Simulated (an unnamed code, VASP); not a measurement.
**Na4AgS3 in VASP and in the unnamed code**

```
Na Ag S
1.0
     9.97148    0.00000    0.00000
     0.00000    3.53010    3.53021
     0.00000   -3.53010    3.53021
Na Ag S
4 1 3
Direct
  0.16212 0.86538 0.36547
  0.83788 0.36547 0.86538
  0.16212 0.36547 0.86538
  0.83788 0.86538 0.36547
  0.50000 0.86553 0.86553
  0.73084 0.86548 0.86548
  0.26916 0.86548 0.86548
  0.00000 0.36540 0.36540
```

Alike in both runs: functional PBE; k mesh 4 × 6 × 6; occupations gaussian, width 0.1 eV; no spin polarisation.

The unnamed code relaxed the structure, and its values are those at the end. VASP's run is a single point on that final structure, the one shown.

|  | VASP | unnamed code |
| --- | --- | --- |
| version | VASP 6.6.1 | unnamed code |
| potentials or method | VASP PAW PBE potentials, release 64 (Na_pv, Ag, S) | scalar-relativistic, plane waves, PAW |
| plane-wave cutoff (eV) | 520 | 420 |
| valence electrons in the cell | 57 | 73 |

```csv
,VASP,unnamed code,unnamed code less VASP
gap on the k mesh at the Fermi level (eV),none,none,-
pressure (GPa),0.0,0.0,+0.01
rms of the force components (eV/Å),0.005,0.000,-0.0048
```

A gap of «none» marks a metal or a gap that the smearing closes. VASP's potentials hold 57 valence electrons a cell and the unnamed code's 73, so a difference there can come from the potentials and not from the codes. The unnamed code's warnings: xc potential rough in thin density.

How long it took:

- unnamed code: 13 min of wall time on 1 thread of an Arm Neoverse N1, started by `dft run input.yaml --threads 1 --pin off --max-ram 2560MiB --backend cpu --events-out ev --progress --plain --runs-dir out`.

Each time is that of a single run on a host shared with other jobs, which can slow it. The unnamed code's time covers its whole relaxation, of 8 steps. The unnamed code was a development build.
